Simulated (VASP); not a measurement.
Write the native input for VASP 6.6.1 that does the following.

```
Task                   : electric field gradients
Functional             : LDA
Potentials or basis    : VASP PAW LDA potentials, release 64 (Re)
Cutoff                 : 520 eV
k mesh                 : 14 × 14 × 8
Occupations            : fermi-dirac, width 0.05 eV
Spin                   : no spin polarisation
Dipole correction      : no
Further INCAR settings : ALGO = Normal; EDIFF = 1e-08; NBANDS = 14
```

The structure of Re lies in POSCAR:

```
Re
1.0
    2.6289300831      0.0000000000      0.0000000000
   -1.3144650416      2.2767202367      0.0000000000
    0.0000000000      0.0000000000      4.1620000000
Re
2
Direct
    0.3333333333      0.6666666667      0.2500000000
    0.6666666667      0.3333333333      0.7500000000
```

This cell differs from its parent crystal: equal xx and yy strain of +1 %.

One way to write it, as run:

INCAR

```
SYSTEM = Re
PREC = Accurate ; ENCUT = 520
EDIFF = 1E-8 ; ISMEAR = -1
SIGMA = 0.05 ; LREAL = .False.
LASPH = .True. ; NELM = 120
ALGO = Normal ; ISIF = 2
LWAVE = .False. ; LCHARG = .False.
GGA = CA ; LEFG = .True.
NBANDS = 14 ; GGA_COMPAT = .False.
```

KPOINTS

```
regular mesh
0
Gamma
  14 14 8
  0 0 0
```

Potentials or basis: VASP PAW LDA potentials, release 64 (Re).

Launch:

```console
$ cat potpaw_LDA.64/Re/POTCAR > POTCAR
$ mpirun -np 1 vasp_std > vasp.out
```

Results of the run:

| Item | Value |
| --- | --- |
| Pressure | 81.6 GPa |
| Band gap on the k mesh | zero (bands 7 and 8 overlap by 4.23 eV) |
| Largest electric field gradient by atom | Re -124.5 V/Å² |

Caveat: the cell differs from its parent crystal (equal xx and yy strain of +1 %); the stress differs along the axes, from 77 to 91 GPa; without QUAD_EFG the Cq values of the log hold for a quadrupole moment of 1 mb, not for the nuclei; spin-orbit coupling is left out, which moves the levels of the heavy elements.

Run time: 33 s on 1 thread of Intel(R) Xeon(R) Processor (Emerald Rapids), with other jobs on the host, peak memory 0.16 GiB.
